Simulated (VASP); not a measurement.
A run of VASP 6.6.1 is set up as follows.

POSCAR

```
Y2AsN
1.0
    3.8362383875      0.0000000000      0.0000000000
    0.0000000000      3.8362383875      0.0000000000
    0.0000000000      0.0000000000      5.4602769845
N Y As
1 2 1
Direct
    0.0000000000      0.0000000000      0.0000000000
    0.0000000000      0.0000000000      0.5000000000
    0.5000000000      0.5000000000      0.0000000000
    0.5000000000      0.5000000000      0.5000000000
```

Contents of INCAR.step1:

```
SYSTEM = Y2AsN
PREC = Accurate ; ENCUT = 600
ISMEAR = -1 ; SIGMA = 0.02
LREAL = .False. ; LASPH = .True.
NELM = 100 ; GGA = PE
ALGO = Normal ; EDIFF = 1E-4
LWAVE = .True. ; LCHARG = .False.
```

INCAR.step2

```
SYSTEM = Y2AsN
PREC = Accurate ; ENCUT = 600
EDIFF = 1E-6 ; ISMEAR = -1
SIGMA = 0.02 ; LREAL = .False.
LASPH = .True. ; NELM = 100
ALGO = Normal ; ISIF = 3
LWAVE = .False. ; LCHARG = .False.
METAGGA = R2SCAN ; LMIXTAU = .True.
IBRION = 2 ; NSW = 80
EDIFFG = -0.005 ; ISTART = 1
```

Contents of KPOINTS:

```
Automatic mesh
0
Gamma
  6 6 4
  0 0 0
```

Potentials or basis: VASP PAW PBE potentials, release 64 (N, Y_sv, As).

The run is started by

```console
$ cat potpaw_PBE.64/N/POTCAR potpaw_PBE.64/Y_sv/POTCAR potpaw_PBE.64/As/POTCAR > POTCAR
$ cp INCAR.step1 INCAR
$ mpirun -np 1 vasp_std > vasp.out
$ cp INCAR.step2 INCAR
$ mpirun -np 1 vasp_std > vasp.out
```

Question: What does it give for the relaxed volume?

Answer: 20.04 Å³/atom.

Question: Estimate the relaxed cell.

Answer: a = 3.836 Å, b = 3.836 Å, c = 5.448 Å, α = 90.00°, β = 90.00°, γ = 90.00°.

Final structure:
```
N Y As
1.0
     3.83588    0.00000    0.00000
     0.00000    3.83588    0.00000
     0.00000    0.00000    5.44812
N Y As
1 2 1
Direct
  0.00000 0.00000 0.00000
  0.00000 0.00000 0.50000
  0.50000 0.50000 0.00000
  0.50000 0.50000 0.50000
```

Caveat: the PAW data sets were made with another functional, which shifts forces and pressure a little.

Cost: the r2SCAN cell relaxation behind this (4 atoms in its input) needed 6.8 min of wall time on one MPI rank of Intel Xeon Platinum 8488C (Sapphire Rapids). The host was shared, so the time is rough.
